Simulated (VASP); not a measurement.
# Ru in VASP: single point with PBE

Aim: the single point of Ru with PBE.

Everything below comes from runs of VASP 6.6.1. Logs are shortened: lines on timing, memory, paths and dates and some standing lists are left out, and cuts for length are marked.

## (1) The cell of the first run

The cell holds a slab with vacuum, 4 atoms: a = 2.721 Å, b = 4.296 Å, c = 16.142 Å, α = 90.00°, β = 90.00°, γ = 90.00°.

## (2) Single point, PBE

Contents of INCAR:

```
PREC     = Accurate       # precision mode
ENCUT    = 400            # plane-wave cutoff, eV
EDIFF    = 1E-6           # SCF threshold, eV
ISMEAR   = -1             # smearing method
SIGMA    = 0.1            # smearing width, eV
LREAL    = F              # projectors in reciprocal space
LASPH    = T              # aspherical terms in the spheres
NELM     = 120            # most SCF steps
ALGO     = Normal         # electronic algorithm
ISIF     = 2              # what is computed and relaxed
LWAVE    = F              # write WAVECAR
LCHARG   = F              # write CHGCAR
LDIPOL   = T            
IDIPOL   = 3            
DIPOL    = 0.5 0.5 0.500
GGA      = PE             # functional
NBANDS   = 36             # bands
GGA_COMPAT= F            
NELMDL   = -8
```

Contents of KPOINTS:

```
regular mesh
0
Gamma
  12 8 1
```

Contents of POSCAR:

```
Ru
1.0
    2.7211623488      0.0000000000      0.0000000000
    0.0000000000      4.2959980363      0.0000000000
    0.0000000000      0.0000000000     16.1421000000
Ru
4
Direct
    0.0000000000      0.7500000000      0.4117962078
    0.5000000000      0.2500000000      0.4513413097
    0.5000000000      0.7500000000      0.5486586898
    0.0000000000      0.2500000000      0.5882037928
```

Potentials or basis: VASP PAW PBE potentials, release 64 (Ru_pv).

The run is started by

```sh
$ cat potpaw_PBE.64/Ru_pv/POTCAR > POTCAR
$ mpirun -np 1 vasp_std > vasp.out
```

OUTCAR:

```text
PREC = Accurate
   ENCUT = 400
   EDIFF = 1E-6
   ISMEAR = -1
   LREAL = F
   LASPH = T
   NELM = 120
   ISIF = 2
   GGA = PE
   NELMDL = -8

 ion  position               nearest neighbor table
   1  0.000  0.750  0.412-   3 2.59   3 2.59   2 2.62   2 2.62   2 2.62   2 2.62
   2  0.500  0.250  0.451-   4 2.59   4 2.59   1 2.62   1 2.62   1 2.62   1 2.62   3 2.66   3 2.66

   3  0.500  0.750  0.549-   1 2.59   1 2.59   4 2.62   4 2.62   4 2.62   4 2.62   2 2.66   2 2.66

   4  0.000  0.250  0.588-   2 2.59   2 2.59   3 2.62   3 2.62   3 2.62   3 2.62

  LATTYP: Found a simple orthorhombic cell.
 ALAT       =     2.7211623488
 B/A-ratio  =     1.5787363948
 C/A-ratio  =     5.9320606163

  Lattice vectors:

 A1 = (   2.7211623488,   0.0000000000,   0.0000000000)
 A2 = (   0.0000000000,   4.2959980363,   0.0000000000)
 A3 = (   0.0000000000,   0.0000000000,  16.1421000000)

Analysis of symmetry for initial positions (statically):
=====================================================================
 Subroutine PRICEL returns:
 Original cell was already a primitive cell.

 Routine SETGRP: Setting up the symmetry group for a
 simple orthorhombic supercell.

 Subroutine GETGRP returns: Found  8 space group operations
 (whereof  4 operations were pure point group operations)
 out of a pool of  8 trial point group operations.

The static configuration has the point symmetry C_2h.
 The point group associated with its full space group is D_2h.

Analysis of symmetry for dynamics (positions and initial velocities):
=====================================================================
 Subroutine PRICEL returns:
 Original cell was already a primitive cell.

 Routine SETGRP: Setting up the symmetry group for a
 simple orthorhombic supercell.

 Subroutine GETGRP returns: Found  8 space group operations
 (whereof  4 operations were pure point group operations)
 out of a pool of  8 trial point group operations.

The dynamic configuration has the point symmetry C_2h.
 The point group associated with its full space group is D_2h.

 Subroutine INISYM returns: Found  8 space group operations
 (whereof  4 operations are pure point group operations),
 and found     1 'primitive' translations

----------------------------------------------------------------------------------------

                                     Primitive cell

  volume of cell :     188.7029

  direct lattice vectors                    reciprocal lattice vectors
[... 97 lines left out ...]
   ISIF   =      2    stress and relaxation
   ISYM   =      2    0-nonsym 1-usesym 2-fastsym
   POTIM  = 0.5000    time-step for ionic-motion
   TEBEG  =    0.0;   TEEND  =   0.0 temperature during run
   PSTRESS=    0.0 pullay stress
   NELECT =      56.0000    total number of electrons
   NUPDOWN=      -1.0000    fix difference up-down
   EMIN   =  10.00;   EMAX   =-10.00  energy-range for DOS
   EFERMI =   0.00;   METHOD = LEGACY
   ISMEAR =    -1;   SIGMA  =   0.10  broadening in eV -4-tet -1-fermi 0-gaus
   EFERMI_NEDOS =   21; number of points for ismear=-14 and -15
   IALGO  =     38    algorithm
   IMIX   =      4    mixing-type and parameters
     AMIX     =   0.40;   BMIX     =  1.00
     AMIX_MAG =   1.60;   BMIX_MAG =  1.00
  volume/ion in A,a.u.               =      47.18       318.36
  Fermi-wavevector in a.u.,A,eV,Ry     =   1.091972  2.063527 16.223612  1.192402
  Thomas-Fermi vector in A             =   2.228228
   LORBIT       =      0    0 simple, 1 ext, 2 COOP (PROOUT), +10 PAW based schemes
   GGA     = PE    functional components
   LHFCALC =     F    Hartree Fock is set to
   AEXX    =    0.0000 exact exchange contribution
   IVDW    =     0    specifies the selected vdW correction
   LEPSILON=     F    determine dielectric tensor
   LRPA    =     F    only Hartree local field effects (RPA)
 non-spin polarized calculation
  energy-cutoff  :      400.00
  volume of cell :      188.70
 maximum number of plane-waves:      3466
 NGX is ok and might be reduce to    18

 dipolmoment           0.000000      0.000000     -0.000000 electrons x Angstroem

 number of electron      56.0000015 magnetization

 dipolmoment           0.000000      0.000000      0.000000 electrons x Angstroem

 Free energy of the ion-electron system (eV)
  ---------------------------------------------------
  ext. energy  EPLUGINS =         0.00000000
  ---------------------------------------------------
  free energy    TOTEN  =       -32.92674370 eV

  energy without entropy =      -32.73057644  energy(sigma->0) =      -32.82866007

 E-fermi :   0.2676     XC(G=0):  -5.2844

 val. band max:        0.2451871685   @ k =   0.4167   0.2500   0.0000
 cond. band min:       0.2691209122   @ k =   0.0833   0.3750   0.0000
 fundamental gap:      0.0239337437
 Fermi energy:         0.2676494734

 k-point     1 :       0.0000    0.0000    0.0000
  band No.  band energies     occupation
      1     -43.1873      2.00000
      2     -42.9338      2.00000
      3     -42.8542      2.00000
      4     -42.7534      2.00000
      5     -42.5687      2.00000
      6     -42.4213      2.00000
[... 925 lines left out ...]
     35       2.8131      0.00000
     36       4.2767      0.00000

 [... further k-points ...]

------------------------ aborting loop because EDIFF is reached ----------------------------------------

 vacuum level on the upper side and lower side of the slab       (xc-potential included)        -0.170        -0.170

  FORCE on cell =-STRESS in cart. coord.  units (eV):
  Direction    XX          YY          ZZ          XY          YZ          ZX
  --------------------------------------------------------------------------------------
  -------------------------------------------------------------------------------------
  Total       -4.2842535     -1.4221875     -0.3036949      0.0000000     -0.0000000      0.0000000
  in kB      -36.3753500    -12.0750485     -2.5785139      0.0000000     -0.0000000      0.0000000
  external PRESSURE =     -17.0096375 kB  Pullay stress =       0.0000000 kB

 VOLUME and BASIS-vectors are now :
 -----------------------------------------------------------------------------
  energy-cutoff  :      400.00
  volume of cell :      188.70
      direct lattice vectors                 reciprocal lattice vectors
     2.721162349  0.000000000  0.000000000     0.367490018  0.000000000  0.000000000
     0.000000000  4.295998036  0.000000000     0.000000000  0.232774781  0.000000000
     0.000000000  0.000000000 16.142100000     0.000000000  0.000000000  0.061949808

 POSITION                                       TOTAL-FORCE (eV/Angst)
 -----------------------------------------------------------------------------------
      0.00000      3.22200      6.64726        -0.000000      0.000000     -0.015213
      1.36058      1.07400      7.28560         0.000000      0.000000     -0.011271
      1.36058      3.22200      8.85650         0.000000     -0.000000      0.011271
      0.00000      1.07400      9.49484         0.000000      0.000000      0.015213
 -----------------------------------------------------------------------------------
    total drift:                                0.000000      0.000000      0.000022

  FREE ENERGIE OF THE ION-ELECTRON SYSTEM (eV)
  ---------------------------------------------------
  free  energy   TOTEN  =       -32.9267436988 eV

  energy  without entropy=      -32.7305764433  energy(sigma->0) =      -32.82866007

 vacuum level on the upper side and lower side of the slab         5.003         5.003
```

OSZICAR:

```text
N       E                     dE             d eps       ncg     rms          rms(c)
DAV:   1     0.407659730016E+03    0.40766E+03   -0.31787E+04  3472   0.115E+03
DAV:   2    -0.234857823669E+02   -0.43115E+03   -0.41908E+03  2888   0.362E+02
DAV:   3    -0.351833976874E+02   -0.11698E+02   -0.11151E+02  2892   0.580E+01
[... 16 lines left out ...]
DAV:  20    -0.329266316311E+02   -0.18524E-03   -0.11404E-05  2116   0.117E-02    0.381E-03
DAV:  21    -0.329267210855E+02   -0.89454E-04   -0.83139E-06  1984   0.581E-03    0.117E-03
DAV:  22    -0.329267391900E+02   -0.18105E-04   -0.10812E-06  1804   0.212E-03    0.401E-04
DAV:  23    -0.329267429425E+02   -0.37525E-05   -0.19295E-07  1544   0.110E-03    0.141E-04
DAV:  24    -0.329267436988E+02   -0.75630E-06   -0.61178E-08  1436   0.632E-04
   1 F= -.32926744E+02 E0= -.32828660E+02  d E =-.196167E+00
```

It took 5 min on 1 thread of Intel Xeon 8481C, shared host; peak memory 0.28 GiB.

What came out:

```yaml
Free_energy: -32.9267 eV
Largest_force: 0.015 eV/Å
Band_gap_on_the_k_mesh: zero (bands 28 and 29 overlap by 1.08 eV)
```

Forces on the atoms (eV/Å):
```
Ru   0.000  0.000 -0.015
Ru   0.000  0.000 -0.011
Ru   0.000  0.000  0.011
Ru   0.000  0.000  0.015
```

Levels at points of the mesh, in eV from the Fermi level:
```csv
k point,band 25,band 26,band 27,band 28,band 29,band 30,band 31,band 32
"(0.00, 0.00, 0.00)",-1.25,-1.17,-1.12,-0.91,-0.56,-0.50,0.97,1.19
"(0.50, 0.00, 0.00)",-0.64,-0.36,-0.24,0.16,0.78,1.16,1.20,1.88
"(0.00, 0.50, 0.00)",-0.83,-0.83,-0.80,-0.80,0.25,0.25,0.37,0.37
"(0.50, 0.50, 0.00)",-0.16,-0.16,0.13,0.13,1.40,1.40,1.61,1.61
```

The gap in the log of VASP goes by the Fermi energy; the results here count the filled bands.